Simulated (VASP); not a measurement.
A run of VASP 6.6.1:

The input INCAR:

```
SYSTEM = YAlSe3
PREC     = Accurate       ! precision mode
ENCUT    = 500            ! plane-wave cutoff, eV
EDIFF    = 1E-6           ! SCF threshold, eV
ISMEAR   = 0              ! smearing method
SIGMA    = 0.1            ! smearing width, eV
LREAL    = .False.        ! projectors in reciprocal space
LASPH    = .True.         ! aspherical terms in the spheres
NELM     = 120            ! most SCF steps
ALGO     = Normal         ! electronic algorithm
ISIF     = 2              ! what is computed and relaxed
LWAVE    = .False.        ! write WAVECAR
LCHARG   = .True.         ! write CHGCAR
GGA      = PE             ! functional
LELF     = .True.         ! ELF
LVHAR    = .True.       
NBANDS   = 24             ! bands
GGA_COMPAT= .False.
```

The input KPOINTS:

```
Automatic mesh
0
Gamma
  10 10 4
  0 0 0
```

Contents of POSCAR:

```
YAlSe3
1.0
    3.7285439412      0.0000000000      0.0000000000
    0.0000000000      3.7285439412      0.0000000000
    0.0000000000      0.0000000000     10.0583737569
Y Al Se
1 1 3
Direct
    0.5000000000      0.5000000000      0.0000000000
    0.5000000000      0.5000000000      0.5000000000
    0.5000000000      0.5000000000      0.2565881815
    0.5000000000      0.5000000000      0.7434118185
    0.0000000000      0.0000000000      0.5000000000
```

Potentials or basis: VASP PAW PBE potentials, release 64 (Y_sv, Al, Se).

The run is started by

```bash
$ cat potpaw_PBE.64/Y_sv/POTCAR potpaw_PBE.64/Al/POTCAR potpaw_PBE.64/Se/POTCAR > POTCAR
$ mpirun -np 1 vasp_std > vasp.out
```

Hardware: 1 thread of Oxide Virtual Turin-like Processor, on a shared host.

**Question.** Estimate the wall time of this run.

**Answer.** It took 6.3 min on 1 thread of Oxide Virtual Turin-like Processor, on a shared host, peak memory 0.36 GiB. Counts: scf iterations 16, k points 63.
